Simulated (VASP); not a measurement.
A run of VASP 6.6.1 is set up as follows.

File INCAR:

```
SYSTEM = V
ALGO     = Normal         ! electronic algorithm
DIPOL    = 0.5 0.5 0.500
EDIFF    = 1E-6           ! SCF threshold, eV
ENCUT    = 400            ! plane-wave cutoff, eV
GGA      = PE             ! functional
GGA_COMPAT= .FALSE.      
IDIPOL   = 3            
ISIF     = 2              ! what is computed and relaxed
ISMEAR   = -1             ! smearing method
LASPH    = .TRUE.         ! aspherical terms in the spheres
LCHARG   = .TRUE.         ! write CHGCAR
LDIPOL   = .TRUE.       
LELF     = .TRUE.         ! ELF
LREAL    = .FALSE.        ! projectors in reciprocal space
LVACPOTAV= .TRUE.       
LVHAR    = .TRUE.       
LWAVE    = .FALSE.        ! write WAVECAR
NBANDS   = 26             ! bands
NELM     = 120            ! most SCF steps
NELMDL   = -8           
PREC     = Accurate       ! precision mode
SIGMA    = 0.05           ! smearing width, eV
```

KPOINTS

```
k-points
0
G
  11 11 1
  0 0 0
```

POSCAR

```
V
1.0
    2.9970992482      0.0000000000      0.0000000000
    0.0000000000      2.9970992482      0.0000000000
    0.0000000000      0.0000000000     18.9971000000
V
3
Direct
    0.0000000000      0.0000000000      0.4211169271
    0.5000000000      0.5000000000      0.5000000000
    0.0000000000      0.0000000000      0.5788830729
```

Potentials or basis: VASP PAW PBE potentials, release 64 (V_sv).

Launch:

```bash
$ cat potpaw_PBE.64/V_sv/POTCAR > POTCAR
$ mpirun -np 1 vasp_std > vasp.out
```

Problem. What does it give for the band gap on the k mesh?

Solution. Zero (an odd number of electrons rules out a gap without spin polarisation).

Problem. Estimate the largest force.

Solution. 1.271 eV/Å.

Forces in eV/Å, atoms in the order of the input:
```
V    0.000  0.000  1.271
V    0.000  0.000  0.000
V    0.000  0.000 -1.271
```

Run time: the PBE single point behind this (3 atoms in its input) took 85 s on one MPI rank of Intel Xeon 8481C. The host was shared, so the time is rough.
